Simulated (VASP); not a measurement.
Write the native input for VASP 6.6.1 that does the following.

```yaml
Task: relaxation of cell and atoms
Functional: PBEsol
Potentials_or_basis: VASP PAW PBE potentials, release 64 (Mn_pv, As)
Cutoff: 600 eV
k_mesh: 14 × 14 × 14
Occupations: gaussian, width 0.1 eV
Spin: collinear spin, ferromagnetic start
Starting_moments: "[3.68, 0.0] μB"
Dipole_correction: no
Further_INCAR_settings: ALGO = Normal; EDIFF = 1e-06; IBRION = 2; EDIFFG = -0.01; NSW = 80; ISIF = 3
```

The structure of MnAs lies in POSCAR:

```
MnAs
1.0
    0.0000000000      2.5254955295      2.5254955295
    2.5254955295      0.0000000000      2.5254955295
    2.5254955295      2.5254955295      0.0000000000
Mn As
1 1
Direct
    0.0000000000      0.0000000000      0.0000000000
    0.5000000000      0.5000000000      0.5000000000
```

The input as run:

INCAR

```
ALGO = Normal
EDIFF = 1E-6
EDIFFG = -0.01
ENCUT = 600
GGA = PS
IBRION = 2
ISIF = 3
ISMEAR = 0
ISPIN = 2
LASPH = True
LCHARG = False
LMAXMIX = 4
LORBIT = 11
LREAL = False
LWAVE = False
MAGMOM = 3.68 0
NELM = 150
NSW = 80
PREC = Accurate
SIGMA = 0.1
```

KPOINTS

```
k-points
0
Gamma
  14 14 14
```

Potentials or basis: VASP PAW PBE potentials, release 64 (Mn_pv, As).

Run with:

```bash
$ cat potpaw_PBE.64/Mn_pv/POTCAR potpaw_PBE.64/As/POTCAR > POTCAR
$ mpirun -np 1 vasp_std > vasp.out
```

It gave:

```
Relaxed volume                                        : 16.19 Å³/atom
Relaxed cell                                          : a = 3.577 Å, b = 3.577 Å, c = 3.577 Å, α = 60.00°, β = 60.00°, γ = 60.00°
Space group after relaxing (to 0.1 Å)                 : Fm-3m (No. 225)
Energy gained by relaxing                             : 0.1 meV/atom
Ionic steps                                           : 3
Pressure after relaxing                               : 0.0 GPa
Net moment                                            : 3.49 μB per cell
Site moments                                          : Mn +3.44; As -0.08 μB
Valence electrons inside the program's atomic spheres : Mn 11.59; As 2.84
```

Caveat: the PAW data sets were made with another functional, which shifts forces and pressure a little; a cell with one magnetic atom can't hold antiferromagnetic order, which such compounds often take.

Wall time 3.7 min on 1 thread of Intel(R) Xeon(R) Platinum 8488C (Sapphire Rapids), on a shared host, peak memory 0.27 GiB.
